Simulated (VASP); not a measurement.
Wanted: the native input for a VASP 6.6.1 run.

- Task: single point
- Functional: PBE
- Potentials or basis: VASP PAW PBE potentials, release 64 (Sr_sv, Hg, Br)
- Cutoff: 400 eV
- k mesh: 6 × 6 × 6
- Occupations: fermi-dirac, width 0.1 eV
- Spin: no spin polarisation
- Dipole correction: no
- k mesh for the DOS: 9 × 9 × 9
- Occupations for the DOS: tetrahedron
- Further INCAR settings: ALGO = Normal; EDIFF = 1e-06

The system is SrHgBr3.

```xyz
5
Lattice="5.7162 0.0000 0.0000 0.0000 5.7162 0.0000 0.0000 0.0000 5.7162" Properties=species:S:1:pos:R:3 pbc="T T T"
Sr    0.0000    0.0000    0.0000
Hg    2.8581    2.8581    2.8581
Br    0.0000    2.8581    2.8581
Br    2.8581    0.0000    2.8581
Br    2.8581    2.8581    0.0000
```

These files were run (other wordings do the same):

POSCAR

```
SrHgBr3
1.0
    5.7161580000      0.0000000000      0.0000000000
    0.0000000000      5.7161580000      0.0000000000
    0.0000000000      0.0000000000      5.7161580000
Sr Hg Br
1 1 3
Direct
    0.0000000000      0.0000000000      0.0000000000
    0.5000000000      0.5000000000      0.5000000000
    0.0000000000      0.5000000000      0.5000000000
    0.5000000000      0.0000000000      0.5000000000
    0.5000000000      0.5000000000      0.0000000000
```

INCAR.step1

```
  ALGO = Normal
  EDIFF = 1E-6
  ENCUT = 400
  GGA = PE
  GGA_COMPAT = F
  ISIF = 2
  ISMEAR = -1
  LASPH = T
  LCHARG = T
  LORBIT = 11
  LREAL = F
  LWAVE = F
  NBANDS = 30
  NEDOS = 2001
  NELM = 120
  PREC = Accurate
  SIGMA = 0.1
```

KPOINTS.step1

```
k-points
0
Gamma
  6 6 6
```

INCAR.step2

```
  ALGO = Normal
  EDIFF = 1E-6
  ENCUT = 400
  GGA = PE
  GGA_COMPAT = F
  ICHARG = 11
  ISIF = 2
  ISMEAR = -5
  LASPH = T
  LCHARG = F
  LORBIT = 11
  LREAL = F
  LWAVE = F
  NEDOS = 2001
  NELM = 120
  PREC = Accurate
  SIGMA = 0.1
```

KPOINTS.step2

```
k-points
0
Gamma
  9 9 9
```

Potentials or basis: VASP PAW PBE potentials, release 64 (Sr_sv, Hg, Br).

The run is started by

```console
$ cat potpaw_PBE.64/Sr_sv/POTCAR potpaw_PBE.64/Hg/POTCAR potpaw_PBE.64/Br/POTCAR > POTCAR
$ cp INCAR.step1 INCAR
$ cp KPOINTS.step1 KPOINTS
$ mpirun -np 1 vasp_std > vasp.out
$ cp INCAR.step2 INCAR
$ cp KPOINTS.step2 KPOINTS
$ mpirun -np 1 vasp_std > vasp.out
```

Results of the run:

* Valence electrons inside the program's atomic spheres: Sr 7.75; Hg 10.46; Br 4.84

Caveat: an odd number of electrons without spin polarisation forces a metal; a magnetic or distorted state may lie lower.

Wall time 3 min on 1 thread of Intel Xeon 8481C (shared host), peak memory 0.3 GiB.
